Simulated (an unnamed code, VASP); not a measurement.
# Cs2SnI6: VASP beside the unnamed code

```
Cs Sn I
1.0
     0.00000    6.01856    6.01856
     6.01856    0.00000    6.01856
     6.01856    6.01856    0.00000
Cs Sn I
2 1 6
Direct
  0.25000 0.25000 0.25000
  0.75000 0.75000 0.75000
  0.00000 0.00000 0.00000
  0.75816 0.24184 0.24184
  0.24184 0.75816 0.24184
  0.24184 0.75816 0.75816
  0.75816 0.24184 0.75816
  0.24184 0.24184 0.75816
  0.75816 0.75816 0.24184
```

Alike in both runs: task relaxation of cell and atoms; functional PBE; k mesh 6 × 6 × 6; occupations gaussian, width 0.01 eV; no spin polarisation.

|  | VASP | unnamed code |
| --- | --- | --- |
| version | VASP 6.6.1 | unnamed code |
| potentials or method | VASP PAW PBE potentials, release 64 (Cs_sv, Sn_d, I) | scalar-relativistic, plane waves, PAW |
| plane-wave cutoff (eV) | 500 | 420 |
| valence electrons in the cell | 74 | 134 |

|  | VASP | unnamed code | unnamed code less VASP |
| --- | --- | --- | --- |
| gap on the k mesh at the Fermi level, each at its own relaxed structure (eV) | 0.26 | 0.25 | -0.005 |
| relaxed volume (Å³/atom) | 48.45 | 48.45 | 0.000 |
| relaxed length of the cell vector where the two differ most in proportion (Å) | 8.512 | 8.512 | 0.0000 |

VASP's potentials hold 74 valence electrons a cell and the unnamed code's 134, so a difference there can come from the potentials and not from the codes.

Neither program's run includes spin-orbit coupling. Noted on VASP's run: the relaxation stopped at its first step, so nothing moved.

How long it took:

- unnamed code: 22 s of wall time on 4 threads of an Arm Neoverse V1, started by `dft run input.yaml --threads 4 --pin off --max-ram 10240MiB --backend cpu --events-out ev --progress --plain --runs-dir out`.

Each time is that of a single run on a host shared with other jobs, which can slow it. The unnamed code's time covers its whole relaxation, of 2 steps. The unnamed code was a development build.
